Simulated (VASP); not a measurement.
# Zr3S2 (R32) in VASP: a series of runs

The runs below take Zr3S2 through single point, with PBE.

Everything below comes from runs of VASP 6.6.1. Logs are shortened: lines on timing, memory, paths and dates and some standing lists are left out, and cuts for length are marked.

### 1 The cell of the first run

Symmetry: R32, No. 155, trigonal system. Conventional cell: a = 5.786 Å, b = 5.786 Å, c = 10.420 Å, α = 90.00°, β = 90.00°, γ = 120.00°. Within 3.5 Å of Zr (site symmetry 2) lie 4 S at 2.60 Å and 8 Zr at 3.31 to 3.47 Å. Within 3.5 Å of S (site symmetry 3) lie 6 Zr at 2.60 Å and 4 S at 3.34 to 3.43 Å.

The cell was generated, and may not be a known phase.

### 2 Single point, PBE

Contents of INCAR:

```
PREC = Accurate ; ENCUT = 500
EDIFF = 1E-6 ; ISMEAR = 0
SIGMA = 0.2 ; LREAL = F
LASPH = T ; NELM = 120
ALGO = Normal ; ISIF = 2
LWAVE = F ; LCHARG = F
GGA = PE ; NBANDS = 32
GGA_COMPAT = F
```

Contents of KPOINTS:

```
regular mesh
0
Gamma
  4 4 4
```

Contents of POSCAR:

```
Zr3S2
1.0
    2.8927663860      1.6701394517      3.4734179481
   -2.8927663860      1.6701394517      3.4734179481
    0.0000000000     -3.3402789033      3.4734179481
Zr S
3 2
Direct
    0.5000000000      0.1613501567      0.8386498433
    0.8386498433      0.5000000000      0.1613501567
    0.1613501567      0.8386498433      0.5000000000
    0.3355303088      0.3355303088      0.3355303088
    0.6644696912      0.6644696912      0.6644696912
```

Potentials or basis: VASP PAW PBE potentials, release 64 (Zr_sv, S).

Launch:

```sh
> cat potpaw_PBE.64/Zr_sv/POTCAR potpaw_PBE.64/S/POTCAR > POTCAR
> mpirun -np 1 vasp_std > vasp.out
```

OUTCAR:

```text
PREC = Accurate
   ENCUT = 500
   EDIFF = 1E-6
   ISMEAR = 0
   LREAL = F
   LASPH = T
   NELM = 120
   ISIF = 2
   GGA = PE

 ion  position               nearest neighbor table
   1  0.500  0.161  0.839-   4 2.60   5 2.60   4 2.60   5 2.60   2 3.31   2 3.31   3 3.31   3 3.31
                             3 3.39   2 3.39   3 3.47   2 3.47
   2  0.839  0.500  0.161-   5 2.60   4 2.60   5 2.60   4 2.60   1 3.31   1 3.31   3 3.31   3 3.31
                             3 3.39   1 3.39   3 3.47   1 3.47
   3  0.161  0.839  0.500-   4 2.60   5 2.60   5 2.60   4 2.60   2 3.31   1 3.31   2 3.31   1 3.31
                             2 3.39   1 3.39   1 3.47   2 3.47
   4  0.336  0.336  0.336-   1 2.60   2 2.60   3 2.60   1 2.60   3 2.60   2 2.60
   5  0.664  0.664  0.664-   2 2.60   1 2.60   3 2.60   2 2.60   3 2.60   1 2.60

  LATTYP: Found a trigonal (rhomboedric) cell.
 ALAT       =     4.8189309389
 COS(alpha) =     0.2792986833

  Lattice vectors:

 A1 = (   2.8927663860,   1.6701394517,   3.4734179481)
 A2 = (  -2.8927663860,   1.6701394517,   3.4734179481)
 A3 = (   0.0000000000,  -3.3402789033,   3.4734179481)

Analysis of symmetry for initial positions (statically):
=====================================================================
 Subroutine PRICEL returns:
 Original cell was already a primitive cell.

 Routine SETGRP: Setting up the symmetry group for a
 trigonal (rhombohedral) supercell.

 Subroutine GETGRP returns: Found  6 space group operations
 (whereof  6 operations were pure point group operations)
 out of a pool of 12 trial point group operations.

The static configuration has the point symmetry D_3 .

Analysis of symmetry for dynamics (positions and initial velocities):
=====================================================================
 Subroutine PRICEL returns:
 Original cell was already a primitive cell.

 Routine SETGRP: Setting up the symmetry group for a
 trigonal (rhombohedral) supercell.

 Subroutine GETGRP returns: Found  6 space group operations
 (whereof  6 operations were pure point group operations)
 out of a pool of 12 trial point group operations.

The dynamic configuration has the point symmetry D_3 .

 Subroutine INISYM returns: Found  6 space group operations
 (whereof  6 operations are pure point group operations),
 and found     1 'primitive' translations

----------------------------------------------------------------------------------------

                                     Primitive cell

  volume of cell :     100.6872

  direct lattice vectors                    reciprocal lattice vectors
     2.892766386  1.670139452  3.473417948     0.172844929  0.099792066  0.095966952
    -2.892766386  1.670139452  3.473417948    -0.172844929  0.099792066  0.095966952
     0.000000000 -3.340278903  3.473417948     0.000000000 -0.199584132  0.095966952

  length of vectors
     4.818930939  4.818930939  4.818930939     0.221457630  0.221457630  0.221457630

  position of ions in fractional coordinates (direct lattice)
     0.500000000  0.161350157  0.838649843
     0.838649843  0.500000000  0.161350157
     0.161350157  0.838649843  0.500000000
     0.335530309  0.335530309  0.335530309
     0.664469691  0.664469691  0.664469691

  ion indices of the primitive-cell ions
   primitive index   ion index
                 1           1
                 2           2
                 3           3
                 4           4
                 5           5

----------------------------------------------------------------------------------------

 KPOINTS: regular mesh

Automatic generation of k-mesh.
 Grid dimensions read from file:
 generate k-points for:    4    4    4

 Generating k-lattice:

  Cartesian coordinates                     Fractional coordinates (reciprocal lattice)
     0.043211232  0.024948017  0.023991738     0.250000000 -0.000000000 -0.000000000
    -0.043211232  0.024948017  0.023991738    -0.000000000  0.250000000 -0.000000000
     0.000000000 -0.049896033  0.023991738     0.000000000  0.000000000  0.250000000

  Length of vectors
     0.055364407  0.055364407  0.055364407

  Shift w.r.t. Gamma in fractional coordinates (k-lattice)
     0.000000000  0.000000000  0.000000000

 Subroutine IBZKPT returns following result:
 ===========================================

 Found     13 irreducible k-points:

 Following reciprocal coordinates:
            Coordinates               Weight
  0.000000  0.000000  0.000000      1.000000
  0.250000  0.000000  0.000000      6.000000
  0.500000  0.000000  0.000000      3.000000
  0.250000  0.250000  0.000000      6.000000
  0.500000  0.250000  0.000000     12.000000
 -0.250000  0.250000  0.000000      6.000000
  0.500000  0.500000  0.000000      3.000000
  0.250000  0.250000  0.250000      2.000000
  0.500000  0.250000  0.250000      6.000000
 -0.250000  0.250000  0.250000      6.000000
  0.500000  0.500000  0.250000      6.000000
 -0.250000  0.500000  0.250000      6.000000
  0.500000  0.500000  0.500000      1.000000
   k-points           NKPTS =     13   k-points in BZ     NKDIM =     13   number of bands    NBANDS=     32
   number of dos      NEDOS =    301   number of ions     NIONS =      5
   total plane-waves  NPLWV =  46656
   dimension x,y,z NGX =    36 NGY =   36 NGZ =   36
   dimension x,y,z NGXF=    72 NGYF=   72 NGZF=   72
   ions per type =               3   2
   NGX,Y,Z   is equivalent  to a cutoff of  12.42, 12.42, 12.42 a.u.
   NGXF,Y,Z  is equivalent  to a cutoff of  24.84, 24.84, 24.84 a.u.
 SYSTEM =  unknown system
   PREC   = accura    normal or accurate (medium, high low for compatibility)
   ISTART =      0    job   : 0-new  1-cont  2-samecut
   ICHARG =      2    charge: 1-file 2-atom 10-const
   ISPIN  =      1    spin polarized calculation?
   LNONCOLLINEAR =      F non collinear calculations
   LSORBIT =      F    spin-orbit coupling
   LASPH  =      T    aspherical Exc in radial PAW
   ENCUT  =  500.0 eV  36.75 Ry    6.06 a.u.   8.79  8.79  8.79*2*pi/ulx,y,z
   NELM   =    120;   NELMIN=  2; NELMDL= -5     # of ELM steps
   EDIFF  = 0.1E-05   stopping-criterion for ELM
   LREAL  =      F    real-space projection
   EDIFFG = 0.1E-04   stopping-criterion for IOM
   NSW    =      0    number of steps for IOM
   IBRION =     -1    ionic relax: 0-MD 1-quasi-New 2-CG
   NFREE  =      0    steps in history (QN), initial steepest desc. (CG)
   ISIF   =      2    stress and relaxation
   ISYM   =      2    0-nonsym 1-usesym 2-fastsym
   POTIM  = 0.5000    time-step for ionic-motion
   TEBEG  =    0.0;   TEEND  =   0.0 temperature during run
   PSTRESS=    0.0 pullay stress
   NELECT =      48.0000    total number of electrons
   NUPDOWN=      -1.0000    fix difference up-down
   EMIN   =  10.00;   EMAX   =-10.00  energy-range for DOS
   EFERMI =   0.00;   METHOD = LEGACY
   ISMEAR =     0;   SIGMA  =   0.20  broadening in eV -4-tet -1-fermi 0-gaus
   EFERMI_NEDOS =   21; number of points for ismear=-14 and -15
   IALGO  =     38    algorithm
   IMIX   =      4    mixing-type and parameters
     AMIX     =   0.40;   BMIX     =  1.00
     AMIX_MAG =   1.60;   BMIX_MAG =  1.00
  volume/ion in A,a.u.               =      20.14       135.89
  Fermi-wavevector in a.u.,A,eV,Ry     =   1.278882  2.416736 22.252858  1.635539
  Thomas-Fermi vector in A             =   2.411399
   LORBIT       =      0    0 simple, 1 ext, 2 COOP (PROOUT), +10 PAW based schemes
   GGA     = PE    functional components
   LHFCALC =     F    Hartree Fock is set to
   AEXX    =    0.0000 exact exchange contribution
   IVDW    =     0    specifies the selected vdW correction
   LEPSILON=     F    determine dielectric tensor
   LRPA    =     F    only Hartree local field effects (RPA)
 non-spin polarized calculation
 Gauss-broadening in eV      SIGMA  =   0.20
  energy-cutoff  :      500.00
  volume of cell :      100.69
 maximum number of plane-waves:      2569
   NGX = 17   NGY = 17   NGZ = 17

 number of electron      48.0000000 magnetization

 Free energy of the ion-electron system (eV)
  ---------------------------------------------------
  ext. energy  EPLUGINS =         0.00000000
  ---------------------------------------------------
  free energy    TOTEN  =       -39.26627976 eV

  energy without entropy =      -39.22074016  energy(sigma->0) =      -39.24350996

 E-fermi :   8.9856     XC(G=0): -10.9596

 val. band max:        8.9681001818   @ k =   0.2500   0.2500   0.2500
 cond. band min:       8.9959762258   @ k =   0.2500   0.2500   0.2500
 fundamental gap:      0.0278760439
 Fermi energy:         8.9855719153

 k-point     1 :       0.0000    0.0000    0.0000
  band No.  band energies     occupation
      1     -40.0881      2.00000
      2     -40.0061      2.00000
      3     -40.0061      2.00000
      4     -18.2599      2.00000
      5     -18.2599      2.00000
      6     -18.2527      2.00000
[... 24 lines left out ...]
     31      12.2905      0.00000
     32      12.5348      0.00000

 k-point     2 :       0.2500    0.0000    0.0000
  band No.  band energies     occupation
      1     -40.0752      2.00000
      2     -40.0182      2.00000
      3     -40.0066      2.00000
      4     -18.3311      2.00000
      5     -18.3270      2.00000
      6     -18.2822      2.00000
[... 24 lines left out ...]
     31      12.3756      0.00000
     32      12.6972      0.00000
[... 348 lines left out ...]
     31      12.1012      0.00000
     32      12.3010      0.00000

 k-point    13 :       0.5000    0.5000    0.5000
  band No.  band energies     occupation
      1     -40.0673      2.00000
      2     -40.0154      2.00000
      3     -40.0154      2.00000
      4     -18.5213      2.00000
      5     -18.2958      2.00000
      6     -18.2214      2.00000
[... 24 lines left out ...]
     31      11.4337      0.00000
     32      11.6937      0.00000

------------------------ aborting loop because EDIFF is reached ----------------------------------------

  FORCE on cell =-STRESS in cart. coord.  units (eV):
  Direction    XX          YY          ZZ          XY          YZ          ZX
  --------------------------------------------------------------------------------------
  -------------------------------------------------------------------------------------
  Total        0.1183172      0.1183172      0.5183526      0.0000000      0.0000000      0.0000000
  in kB        1.8827124      1.8827124      8.2482432      0.0000000      0.0000000      0.0000000
  external PRESSURE =       4.0045560 kB  Pullay stress =       0.0000000 kB

 VOLUME and BASIS-vectors are now :
 -----------------------------------------------------------------------------
  energy-cutoff  :      500.00
  volume of cell :      100.69
      direct lattice vectors                 reciprocal lattice vectors
     2.892766386  1.670139452  3.473417948     0.172844929  0.099792066  0.095966952
    -2.892766386  1.670139452  3.473417948    -0.172844929  0.099792066  0.095966952
     0.000000000 -3.340278903  3.473417948     0.000000000 -0.199584132  0.095966952

 POSITION                                       TOTAL-FORCE (eV/Angst)
 -----------------------------------------------------------------------------------
      0.97963     -1.69678      5.21013         0.010563     -0.018295      0.000000
      0.97963      1.69678      5.21013         0.010563      0.018295      0.000000
     -1.95927      0.00000      5.21013        -0.021125      0.000000     -0.000000
      0.00000      0.00000      3.49631         0.000000     -0.000000     -0.048828
      0.00000      0.00000      6.92394         0.000000      0.000000      0.048828
 -----------------------------------------------------------------------------------
    total drift:                               -0.000000     -0.000000      0.000000

  FREE ENERGIE OF THE ION-ELECTRON SYSTEM (eV)
  ---------------------------------------------------
  free  energy   TOTEN  =       -39.2662797567 eV

  energy  without entropy=      -39.2207401621  energy(sigma->0) =      -39.24350996
```

Wall time 51 s (1 thread of Intel Xeon 8481C, shared host); peak memory 0.21 GiB.

Results:

```
Free energy            : -39.2663 eV
Pressure               : 0.4 GPa
Largest force          : 0.049 eV/Å
Band gap on the k mesh : zero (bands 24 and 25 overlap by 0.22 eV)
```

Forces in eV/Å, atoms in the order of the input:
```
Zr   0.011 -0.018  0.000
Zr   0.011  0.018  0.000
Zr  -0.021  0.000  0.000
S    0.000  0.000 -0.049
S    0.000  0.000  0.049
```

Levels at points of the mesh, in eV from the Fermi level:
```
           k point  band 21  band 22  band 23  band 24  band 25  band 26  band 27  band 28
(0.00, 0.00, 0.00)    -2.59    -1.83     0.12     0.12     0.71     0.71     2.04     2.80
(0.50, 0.00, 0.00)    -1.19    -1.11    -0.85    -0.66    -0.09     1.04     1.80     1.83
(0.50, 0.50, 0.00)    -1.88    -1.21    -0.81    -0.26    -0.02     0.94     1.93     2.05
(0.50, 0.50, 0.50)    -0.76    -0.37    -0.17    -0.17     0.35     0.35     1.11     1.11
```

### 3 Single point, PBE

This run uses another cell than the first one, of 20.20 Å³/atom.

Contents of INCAR:

```
PREC     = Accurate       # precision mode
ENCUT    = 500            # plane-wave cutoff, eV
EDIFF    = 1E-6           # SCF threshold, eV
ISMEAR   = 0              # smearing method
SIGMA    = 0.2            # smearing width, eV
LREAL    = False          # projectors in reciprocal space
LASPH    = True           # aspherical terms in the spheres
NELM     = 120            # most SCF steps
ALGO     = Normal         # electronic algorithm
ISIF     = 2              # what is computed and relaxed
LWAVE    = False          # write WAVECAR
LCHARG   = False          # write CHGCAR
GGA      = PE             # functional
NBANDS   = 32             # bands
GGA_COMPAT= False
```

KPOINTS is that of step 2.

Contents of POSCAR:

```
Zr3S2
1.0
    2.8906015440      1.6688895796      3.4899356258
   -2.8906015440      1.6688895796      3.4899356258
    0.0000000000     -3.3377791591      3.4899356258
Zr S
3 2
Direct
    0.0000000000      0.3384451130      0.6615548870
    0.6615548870      0.0000000000      0.3384451130
    0.3384451130      0.6615548870      0.0000000000
    0.1650479586      0.1650479586      0.1650479586
    0.8349520414      0.8349520414      0.8349520414
```

Potentials or basis: VASP PAW PBE potentials, release 64 (Zr_sv, S).

Launch:

```sh
> cat potpaw_PBE.64/Zr_sv/POTCAR potpaw_PBE.64/S/POTCAR > POTCAR
> mpirun -np 1 vasp_std > vasp.out
```

It took 20 s on 1 thread of Intel Xeon 8481C, shared host; peak memory 0.21 GiB.

The run converged. Its results:

| Quantity | Value |
| --- | --- |
| Free energy | -39.2678 eV |
| Pressure | 0.0 GPa |
| Largest force | 0.007 eV/Å |
| Band gap on the k mesh | zero (bands 24 and 25 overlap by 0.23 eV) |

Forces on the atoms (eV/Å):
```
Zr  -0.004  0.006  0.000
Zr  -0.004 -0.006  0.000
Zr   0.007  0.000  0.000
S    0.000  0.000 -0.004
S    0.000  0.000  0.004
```

Levels at points of the mesh, in eV from the Fermi level:
| k point | band 21 | band 22 | band 23 | band 24 | band 25 | band 26 | band 27 | band 28 |
| --- | --- | --- | --- | --- | --- | --- | --- | --- |
| (0.00, 0.00, 0.00) | -2.60 | -1.81 | 0.12 | 0.12 | 0.72 | 0.72 | 2.02 | 2.79 |
| (0.50, 0.00, 0.00) | -1.19 | -1.11 | -0.84 | -0.64 | -0.11 | 1.03 | 1.80 | 1.82 |
| (0.50, 0.50, 0.00) | -1.87 | -1.19 | -0.81 | -0.27 | -0.03 | 0.95 | 1.94 | 2.04 |
| (0.50, 0.50, 0.50) | -0.76 | -0.38 | -0.15 | -0.15 | 0.36 | 0.36 | 1.11 | 1.11 |

The gap in the log of VASP goes by the Fermi energy; the results here count the filled bands.